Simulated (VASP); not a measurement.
# BAs (R3m) in VASP: settings compared

Aim: see how the results for BAs move with the level of theory and the settings. Levels: PBE, HSE06. Tasks: single point.

All numbers are computed with VASP 6.6.1; they aren't measurements. Logs are shortened: lines on timing, memory, paths and dates and some standing lists are left out, and cuts for length are marked.

**1. The cell of the first run**

Symmetry: R3m, No. 160, trigonal system. The conventional cell has a = 3.281 Å, b = 3.281 Å, c = 8.341 Å, α = 90.00°, β = 90.00°, γ = 120.00°. Within 2.7 Å of B (site symmetry 3m) lie 4 As at 2.02 to 2.07 Å. As (site symmetry 3m) has 4 B at 2.02 to 2.07 Å within 2.7 Å.

**2. Single point, PBE (epitaxial 111 strain -3.0%)**

INCAR reads:

```
SYSTEM = BAs
ALGO = Normal
EDIFF = 1E-6
ENCUT = 560
GGA = PE
GGA_COMPAT = .False.
ISIF = 2
ISMEAR = -1
LASPH = .True.
LCHARG = .False.
LREAL = .False.
LWAVE = .False.
NBANDS = 16
NELM = 120
PREC = Accurate
SIGMA = 0.02
```

KPOINTS reads:

```
k-points
0
Gamma
  10 10 10
  0 0 0
```

POSCAR reads:

```
BAs
1.0
    0.0584434452      2.3785550211      2.3785550211
    2.3785550211      0.0584434452      2.3785550211
    2.3785550211      2.3785550211      0.0584434452
B As
1 1
Direct
    0.0011311445      0.0011311445      0.0011311445
    0.2488688555      0.2488688555      0.2488688555
```

Potentials or basis: VASP PAW PBE potentials, release 64 (B, As_d).

Launch:

```sh
$ cat potpaw_PBE.64/B/POTCAR potpaw_PBE.64/As_d/POTCAR > POTCAR
$ mpirun -np 1 vasp_std > vasp.out
```

OUTCAR:

```text
SYSTEM = BAs
   EDIFF = 1E-6
   ENCUT = 560
   GGA = PE
   ISIF = 2
   ISMEAR = -1
   LASPH = .True.
   LREAL = .False.
   NELM = 120
   PREC = Accurate

 ion  position               nearest neighbor table
   1  0.001  0.001  0.001-   2 2.02   2 2.02   2 2.02   2 2.07
   2  0.249  0.249  0.249-   1 2.02   1 2.02   1 2.02   1 2.07

  LATTYP: Found a trigonal (rhomboedric) cell.
 ALAT       =     3.3642924387
 COS(alpha) =     0.5244126846

  Lattice vectors:

 A1 = (   0.0584434452,   2.3785550211,   2.3785550211)
 A2 = (   2.3785550211,   0.0584434452,   2.3785550211)
 A3 = (   2.3785550211,   2.3785550211,   0.0584434452)

Analysis of symmetry for initial positions (statically):
=====================================================================
 Subroutine PRICEL returns:
 Original cell was already a primitive cell.

 Routine SETGRP: Setting up the symmetry group for a
 trigonal (rhombohedral) supercell.

 Subroutine GETGRP returns: Found  6 space group operations
 (whereof  6 operations were pure point group operations)
 out of a pool of 12 trial point group operations.

The static configuration has the point symmetry C_3v.

Analysis of symmetry for dynamics (positions and initial velocities):
=====================================================================
 Subroutine PRICEL returns:
 Original cell was already a primitive cell.

 Routine SETGRP: Setting up the symmetry group for a
 trigonal (rhombohedral) supercell.

 Subroutine GETGRP returns: Found  6 space group operations
 (whereof  6 operations were pure point group operations)
 out of a pool of 12 trial point group operations.

The dynamic configuration has the point symmetry C_3v.

 Subroutine INISYM returns: Found  6 space group operations
 (whereof  6 operations are pure point group operations),
 and found     1 'primitive' translations

----------------------------------------------------------------------------------------

                                     Primitive cell

  volume of cell :      25.9217

  direct lattice vectors                    reciprocal lattice vectors
     0.058443445  2.378555021  2.378555021    -0.218122353  0.212891401  0.212891401
     2.378555021  0.058443445  2.378555021     0.212891401 -0.218122353  0.212891401
     2.378555021  2.378555021  0.058443445     0.212891401  0.212891401 -0.218122353

  length of vectors
     3.364292439  3.364292439  3.364292439     0.371783348  0.371783348  0.371783348

  position of ions in fractional coordinates (direct lattice)
     0.001131145  0.001131145  0.001131145
     0.248868855  0.248868855  0.248868855

  ion indices of the primitive-cell ions
   primitive index   ion index
                 1           1
                 2           2

----------------------------------------------------------------------------------------

 KPOINTS: k-points

Automatic generation of k-mesh.
 Grid dimensions read from file:
 generate k-points for:   10   10   10

 Generating k-lattice:

  Cartesian coordinates                     Fractional coordinates (reciprocal lattice)
    -0.021812235  0.021289140  0.021289140     0.100000000  0.000000000 -0.000000000
     0.021289140 -0.021812235  0.021289140     0.000000000  0.100000000 -0.000000000
     0.021289140  0.021289140 -0.021812235     0.000000000  0.000000000  0.100000000

  Length of vectors
     0.037178335  0.037178335  0.037178335

  Shift w.r.t. Gamma in fractional coordinates (k-lattice)
     0.000000000  0.000000000  0.000000000

 Subroutine IBZKPT returns following result:
 ===========================================

 Found    116 irreducible k-points:

 Following reciprocal coordinates:
            Coordinates               Weight
  0.000000  0.000000  0.000000      1.000000
  0.100000 -0.000000 -0.000000      6.000000
  0.200000 -0.000000 -0.000000      6.000000
  0.300000  0.000000  0.000000      6.000000
  0.400000 -0.000000 -0.000000      6.000000
  0.500000  0.000000 -0.000000      3.000000
[... 16 lines left out ...]
  0.300000  0.300000  0.000000      6.000000
  0.400000  0.300000 -0.000000     12.000000
 [... further k-points ...]
   k-points           NKPTS =    116   k-points in BZ     NKDIM =    116   number of bands    NBANDS=     16
   number of dos      NEDOS =    301   number of ions     NIONS =      2
   total plane-waves  NPLWV =  21952
   dimension x,y,z NGX =    28 NGY =   28 NGZ =   28
   dimension x,y,z NGXF=    56 NGYF=   56 NGZF=   56
   ions per type =               1   1
   NGX,Y,Z   is equivalent  to a cutoff of  13.84, 13.84, 13.84 a.u.
   NGXF,Y,Z  is equivalent  to a cutoff of  27.67, 27.67, 27.67 a.u.
 SYSTEM =  BAs
   PREC   = accura    normal or accurate (medium, high low for compatibility)
   ISTART =      0    job   : 0-new  1-cont  2-samecut
   ICHARG =      2    charge: 1-file 2-atom 10-const
   ISPIN  =      1    spin polarized calculation?
   LNONCOLLINEAR =      F non collinear calculations
   LSORBIT =      F    spin-orbit coupling
   LASPH  =      T    aspherical Exc in radial PAW
   ENCUT  =  560.0 eV  41.16 Ry    6.42 a.u.   6.49  6.49  6.49*2*pi/ulx,y,z
   NELM   =    120;   NELMIN=  2; NELMDL= -5     # of ELM steps
   EDIFF  = 0.1E-05   stopping-criterion for ELM
   LREAL  =      F    real-space projection
   EDIFFG = 0.1E-04   stopping-criterion for IOM
   NSW    =      0    number of steps for IOM
   IBRION =     -1    ionic relax: 0-MD 1-quasi-New 2-CG
   NFREE  =      0    steps in history (QN), initial steepest desc. (CG)
   ISIF   =      2    stress and relaxation
   ISYM   =      2    0-nonsym 1-usesym 2-fastsym
   POTIM  = 0.5000    time-step for ionic-motion
   TEBEG  =    0.0;   TEEND  =   0.0 temperature during run
   PSTRESS=    0.0 pullay stress
   NELECT =      18.0000    total number of electrons
   NUPDOWN=      -1.0000    fix difference up-down
   EMIN   =  10.00;   EMAX   =-10.00  energy-range for DOS
   EFERMI =   0.00;   METHOD = LEGACY
   ISMEAR =    -1;   SIGMA  =   0.02  broadening in eV -4-tet -1-fermi 0-gaus
   EFERMI_NEDOS =   21; number of points for ismear=-14 and -15
   IALGO  =     38    algorithm
   IMIX   =      4    mixing-type and parameters
     AMIX     =   0.40;   BMIX     =  1.00
     AMIX_MAG =   1.60;   BMIX_MAG =  1.00
  volume/ion in A,a.u.               =      12.96        87.46
  Fermi-wavevector in a.u.,A,eV,Ry     =   1.449698  2.739533 28.594353  2.101626
  Thomas-Fermi vector in A             =   2.567395
   LORBIT       =      0    0 simple, 1 ext, 2 COOP (PROOUT), +10 PAW based schemes
   GGA     = PE    functional components
   LHFCALC =     F    Hartree Fock is set to
   AEXX    =    0.0000 exact exchange contribution
   IVDW    =     0    specifies the selected vdW correction
   LEPSILON=     F    determine dielectric tensor
   LRPA    =     F    only Hartree local field effects (RPA)
 non-spin polarized calculation
  energy-cutoff  :      560.00
  volume of cell :       25.92
 maximum number of plane-waves:       794
 NGX is ok and might be reduce to    28
   NGX = 13   NGY = 13   NGZ = 13

 number of electron      17.9999994 magnetization

 Free energy of the ion-electron system (eV)
  ---------------------------------------------------
  ext. energy  EPLUGINS =         0.00000000
  ---------------------------------------------------
  free energy    TOTEN  =       -11.36218260 eV

  energy without entropy =      -11.36218260  energy(sigma->0) =      -11.36218260

 E-fermi :   5.9265     XC(G=0): -11.3816

 val. band max:        5.4148143561   @ k =   0.0000   0.0000   0.0000
 cond. band min:       6.3749600984   @ k =   0.4000   0.4000  -0.0000
 fundamental gap:      0.9601457423
 Fermi energy:         5.9265360320

 k-point     1 :       0.0000    0.0000    0.0000
  band No.  band energies     occupation
      1     -30.5490      2.00000
      2     -30.5470      2.00000
      3     -30.5470      2.00000
      4     -30.5192      2.00000
      5     -30.5192      2.00000
      6     -10.5736      2.00000
[... 8 lines left out ...]
     15      18.7169      0.00000
     16      18.7169      0.00000

 k-point     2 :       0.1000   -0.0000   -0.0000
  band No.  band energies     occupation
      1     -30.5480      2.00000
      2     -30.5467      2.00000
      3     -30.5461      2.00000
      4     -30.5193      2.00000
      5     -30.5190      2.00000
      6     -10.3981      2.00000
[... 8 lines left out ...]
     15      17.3441      0.00000
     16      17.5687      0.00000

 k-point     3 :       0.2000   -0.0000   -0.0000
  band No.  band energies     occupation
      1     -30.5461      2.00000
      2     -30.5453      2.00000
      3     -30.5439      2.00000
      4     -30.5193      2.00000
      5     -30.5181      2.00000
      6      -9.8790      2.00000
[... 8 lines left out ...]
     15      16.9041      0.00000
     16      16.9240      0.00000

 k-point     4 :       0.3000    0.0000    0.0000
  band No.  band energies     occupation
      1     -30.5450      2.00000
      2     -30.5428      2.00000
      3     -30.5418      2.00000
      4     -30.5187      2.00000
      5     -30.5163      2.00000
      6      -9.0493      2.00000
[... 8 lines left out ...]
     15      17.2511      0.00000
     16      17.5578      0.00000
[... 324 lines left out ...]
 k-point    22 :      -0.2000    0.2000    0.0000
  band No.  band energies     occupation
      1     -30.5447      2.00000
      2     -30.5410      2.00000
      3     -30.5406      2.00000
      4     -30.5202      2.00000
      5     -30.5154      2.00000
      6      -8.7505      2.00000
[... 8 lines left out ...]
     15      18.5533      0.00000
     16      20.3113      0.00000

 k-point    23 :       0.3000    0.3000    0.0000
  band No.  band energies     occupation
      1     -30.5519      2.00000
      2     -30.5353      2.00000
      3     -30.5349      2.00000
      4     -30.5239      2.00000
      5     -30.5140      2.00000
      6      -8.5623      2.00000
[... 8 lines left out ...]
     15      20.9540      0.00000
     16      21.0085      0.00000

 k-point    24 :       0.4000    0.3000   -0.0000
  band No.  band energies     occupation
      1     -30.5516      2.00000
      2     -30.5332      2.00000
      3     -30.5329      2.00000
      4     -30.5241      2.00000
      5     -30.5131      2.00000
      6      -7.7858      2.00000
[... 8 lines left out ...]
     15      21.5942      0.00000
     16      21.9552      0.00000

 [... further k-points ...]
[... 5 lines left out ...]
  --------------------------------------------------------------------------------------
  -------------------------------------------------------------------------------------
  Total        1.6979233      1.6979233      1.6979233     -0.6756874     -0.6756874     -0.6756874
  in kB      104.9457103    104.9457103    104.9457103    -41.7630727    -41.7630727    -41.7630727
  external PRESSURE =     104.9457103 kB  Pullay stress =       0.0000000 kB

 VOLUME and BASIS-vectors are now :
 -----------------------------------------------------------------------------
  energy-cutoff  :      560.00
  volume of cell :       25.92
      direct lattice vectors                 reciprocal lattice vectors
     0.058443445  2.378555021  2.378555021    -0.218122353  0.212891401  0.212891401
     2.378555021  0.058443445  2.378555021     0.212891401 -0.218122353  0.212891401
     2.378555021  2.378555021  0.058443445     0.212891401  0.212891401 -0.218122353

 POSITION                                       TOTAL-FORCE (eV/Angst)
 -----------------------------------------------------------------------------------
      0.00545      0.00545      0.00545         0.017169      0.017169      0.017169
      1.19844      1.19844      1.19844        -0.017169     -0.017169     -0.017169
 -----------------------------------------------------------------------------------
    total drift:                               -0.000224     -0.000224     -0.000224

  FREE ENERGIE OF THE ION-ELECTRON SYSTEM (eV)
  ---------------------------------------------------
  free  energy   TOTEN  =       -11.3621826050 eV

  energy  without entropy=      -11.3621826050  energy(sigma->0) =      -11.36218260
```

It took 26 s on 1 thread of Intel Xeon 6975P-C (Granite Rapids), shared host; peak memory 0.19 GiB.

Results:

| Quantity | Value |
| --- | --- |
| Free energy | -11.3622 eV |
| Pressure | 10.5 GPa |
| Largest force | 0.030 eV/Å |
| Band gap on the k mesh | 0.96 eV (least direct gap 2.72 eV) |

Forces in eV/Å, atoms in the order of the input:
```
B    0.017  0.017  0.017
As  -0.017 -0.017 -0.017
```

Levels at points of the mesh, in eV from the valence-band top:
```
           k point  band 6  band 7  band 8  band 9  band 10  band 11  band 12  band 13
(0.00, 0.00, 0.00)  -15.99   -0.36    0.00    0.00     2.72     3.43     3.43     5.35
(0.50, 0.00, 0.00)  -12.84   -9.26   -2.18   -2.03     2.68     4.55     4.81     8.80
(0.50, 0.50, 0.00)  -11.54   -8.92   -4.60   -4.20     1.00     1.55    11.68    11.69
(0.50, 0.50, 0.50)  -13.20   -9.31   -1.76   -1.76     3.40     4.96     4.96     9.07
```

Caveat: the cell differs from its parent crystal (epitaxial 111 strain -3.0%); the cell stands under pressure. A k mesh can miss the band edges.

(Part 1 of 2 ends here.)
